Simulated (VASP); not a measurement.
Here is a VASP 6.6.1 calculation.

File INCAR:

```
  ALGO = Normal
  EDIFF = 1E-6
  ENCUT = 600
  GGA_COMPAT = False
  ISIF = 2
  ISMEAR = 0
  LASPH = True
  LCHARG = True
  LELF = True
  LREAL = False
  LVHAR = True
  LWAVE = False
  NBANDS = 60
  NELM = 120
  PREC = Accurate
  SIGMA = 0.02
```

File KPOINTS:

```
k-points
0
Gamma
  6 6 4
```

POSCAR

```
ZrTiO4
1.0
    4.6925004925      0.0000000000      0.0000000000
    0.0000000000      5.0358734049      0.0000000000
    0.0000000000      0.0000000000      5.5737865208
Zr Ti O
2 2 8
Direct
    0.0000000000      0.5000000000      0.4225188802
    0.5000000000      0.0000000000      0.5774811198
    0.0000000000      0.0000000000      0.0692840133
    0.5000000000      0.5000000000      0.9307159867
    0.7371095315      0.1779563982      0.8743935828
    0.7628904685      0.6779563982      0.1256064172
    0.2371095315      0.3220436018      0.1256064172
    0.2628904685      0.8220436018      0.8743935828
    0.2827435658      0.3397697364      0.6508176669
    0.2172564342      0.8397697364      0.3491823331
    0.7827435658      0.1602302636      0.3491823331
    0.7172564342      0.6602302636      0.6508176669
```

Potentials or basis: VASP PAW LDA potentials, release 64 (Zr_sv, Ti_sv, O).

Command:

```sh
$ cat potpaw_LDA.64/Zr_sv/POTCAR potpaw_LDA.64/Ti_sv/POTCAR potpaw_LDA.64/O/POTCAR > POTCAR
$ mpirun -np 1 vasp_std > vasp.out
```

Task: Estimate the largest force.

Result: 0.047 eV/Å.

Task: Estimate the band gap on the k mesh.

Result: 2.81 eV.

Forces on the atoms (eV/Å):
```
Zr   0.000  0.000 -0.020
Zr   0.000  0.000  0.020
Ti   0.000  0.000  0.042
Ti   0.000  0.000 -0.042
O   -0.021  0.015 -0.039
O    0.021  0.015  0.039
O   -0.021 -0.015  0.039
O    0.021 -0.015 -0.039
O   -0.001  0.011  0.028
O    0.001  0.011 -0.028
O   -0.001 -0.011 -0.028
O    0.001 -0.011  0.028
```

A k mesh can miss the band edges.

Cost: the LDA single point behind this (12 atoms in its input) took 12 min (wall time) on one MPI rank of Intel Xeon 8259CL. The host was shared with other jobs.
